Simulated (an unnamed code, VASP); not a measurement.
# One calculation of TePbS4, two programs

INCAR

```
PREC     = Accurate       # precision mode
ENCUT    = 500            # plane-wave cutoff, eV
EDIFF    = 1E-7           # SCF threshold, eV
ISMEAR   = 0              # smearing method
SIGMA    = 0.15           # smearing width, eV
LREAL    = False          # projectors in reciprocal space
LASPH    = True           # aspherical terms in the spheres
NELM     = 120            # most SCF steps
ALGO     = Normal         # electronic algorithm
ISIF     = 3              # what is computed and relaxed
LWAVE    = False          # write WAVECAR
LCHARG   = False          # write CHGCAR
GGA      = PE             # functional
IBRION   = 2              # ionic algorithm
NSW      = 36             # ionic steps
EDIFFG   = -0.08          # ionic threshold
GGA_COMPAT= False        
NELMIN   = 4
```

The input KPOINTS:

```
Automatic mesh
0
Gamma
  3 3 3
```

The input POSCAR:

```
TePbS4
1.0
    0.0000000000      4.4553212300      4.4553212300
    4.4553212300      0.0000000000      4.4553212300
    4.4553212300      4.4553212300      0.0000000000
Te Pb S
1 1 4
Direct
    0.5000000000      0.5000000000      0.5000000000
    0.2500000000      0.2500000000      0.2500000000
    0.9251691400      0.9251691400      0.9251691400
    0.9251691400      0.9251691400      0.2244925700
    0.9251691400      0.2244925700      0.9251691400
    0.2244925700      0.9251691400      0.9251691400
```

Input for the unnamed code:

```yaml
crystal:
  lattice:
    - [0.0, 4.45532123, 4.45532123]
    - [4.45532123, 0.0, 4.45532123]
    - [4.45532123, 4.45532123, 0.0]
  atoms:
    - { symbol: Te, position: [0.5, 0.5, 0.5] }
    - { symbol: Pb, position: [0.25, 0.25, 0.25] }
    - { symbol: S, position: [0.92516914, 0.92516914, 0.92516914] }
    - { symbol: S, position: [0.92516914, 0.92516914, 0.22449257] }
    - { symbol: S, position: [0.92516914, 0.22449257, 0.92516914] }
    - { symbol: S, position: [0.22449257, 0.92516914, 0.92516914] }
basis:
  ecutwfc: 420
kpoints:
  mp_grid: { grid: [3, 3, 3] }
hamiltonian:
  xc: pbe
scf:
  occupations: { method: gaussian, width: 0.15 }
  lower_state_search: "off"
output:
  forces: true
  stress: true
  eigenvalues: true
relax:
  adjacent_minimum: "off"
  f_tol: 0.08
  max_steps: 16
  cell: { stress_tol: 0.8 }
```

Alike in both runs: task relaxation of cell and atoms; functional PBE; k mesh 3 × 3 × 3; occupations gaussian, width 0.15 eV; no spin polarisation.

|  | VASP | unnamed code |
| --- | --- | --- |
| version | VASP 6.6.1 | unnamed code |
| potentials or method | VASP PAW PBE potentials, release 64 (Te, Pb_d, S), cutoff 500 eV | scalar-relativistic, plane waves, PAW |
| valence electrons in the cell | 44 | 54 |

```csv
,VASP,unnamed code,unnamed code less VASP
"gap on the k mesh at the Fermi level, each at its own relaxed structure (eV)",none,none,-
relaxed volume (Å³/atom),21.16,21.72,+0.562
relaxed cell length with the largest relative difference (Å),5.641,5.691,+0.0495
```

A gap of «none» marks a metal or a gap that the smearing closes. VASP's potentials hold 44 valence electrons a cell and the unnamed code's 54, so a difference there can come from the potentials and not from the codes.

The k mesh is coarse, so the values compare programs but aren't converged. Spin-orbit coupling is off throughout. Noted on VASP's run: the volume moved by over 15 %.

How long it took:

- unnamed code: 20 s of wall time on 1 thread of an AMD EPYC 7R43 (Zen 3), started by `dft run input.yaml --threads 1 --pin off --max-ram 2560MiB --backend cpu --events-out ev --progress --plain --runs-dir out`.

Each run was timed once on a shared host, so it is rough. The unnamed code's time covers its whole relaxation, of 7 steps. The unnamed code was a development build. These times show the scale of the cost.
